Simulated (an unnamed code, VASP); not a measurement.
Two plane-wave programs on LaScO3

```
La Sc O
1.0
     5.79590    0.00000    0.00000
     0.00000    8.09609    0.00000
     0.00000    0.00000    5.67838
La Sc O
4 4 12
Cartesian
  5.5414 2.0240 0.0620
  3.1524 6.0721 2.9012
  2.6435 2.0240 2.7772
  0.2545 6.0721 5.6164
  2.8980 0.0000 0.0000
  0.0000 0.0000 2.8392
  0.0000 4.0480 2.8392
  2.8980 4.0480 0.0000
  3.0843 2.0240 5.1220
  5.6096 6.0721 2.2828
  0.1864 2.0240 3.3956
  2.7116 6.0721 0.5564
  1.7146 7.6741 3.9992
  1.1833 0.4220 1.1601
  4.6126 4.4701 4.5183
  4.0813 3.6260 1.6791
  4.0813 0.4220 1.6791
  4.6126 7.6741 4.5183
  1.1833 3.6260 1.1601
  1.7146 4.4701 3.9992
```

Alike in both runs: task single point; functional r2SCAN; k mesh 4 × 4 × 4; no spin polarisation.

```csv
,VASP,unnamed code
version,VASP 6.6.1,unnamed code
potentials or method,"VASP PAW PBE potentials, release 64 (La, Sc_sv, O)","plane waves, PAW"
plane-wave cutoff (eV),660,500
occupations,"gaussian, width 0.01 eV",fixed
valence electrons in the cell,160,160
```

The unnamed code gave:

- gap on the k mesh at the Fermi level (eV): 4.50
- pressure (GPa): 0.0
- rms of the force components (eV/Å): 0.000

**Question.** What did VASP give for the same quantities?

**Answer.** gap on the k mesh at the Fermi level (eV): 4.52; pressure (GPa): 0.4; rms of the force components (eV/Å): 0.030.

VASP's potentials were made for PBE, not for r2SCAN. Atom by atom the forces differ by 0.030 eV/Å (rms over components).

Spin-orbit coupling is off throughout.

Time and hardware:

|  | VASP | unnamed code |
| --- | --- | --- |
| wall time | not given | 22 s |
| run on | 4 cores (one MPI rank each) | 4 threads |
| processor | virtual AMD Turin | AMD EPYC 7R13 (Zen 3) |
| GPUs | none | 1 NVIDIA H100 GPU |
| launch command | `mpirun -np 4 vasp_std > vasp.out` | not recorded |

Each run was timed once on a shared host, so it is rough. A time includes anything else that the run computed. The unnamed code was a development build. These times show the scale of the cost.
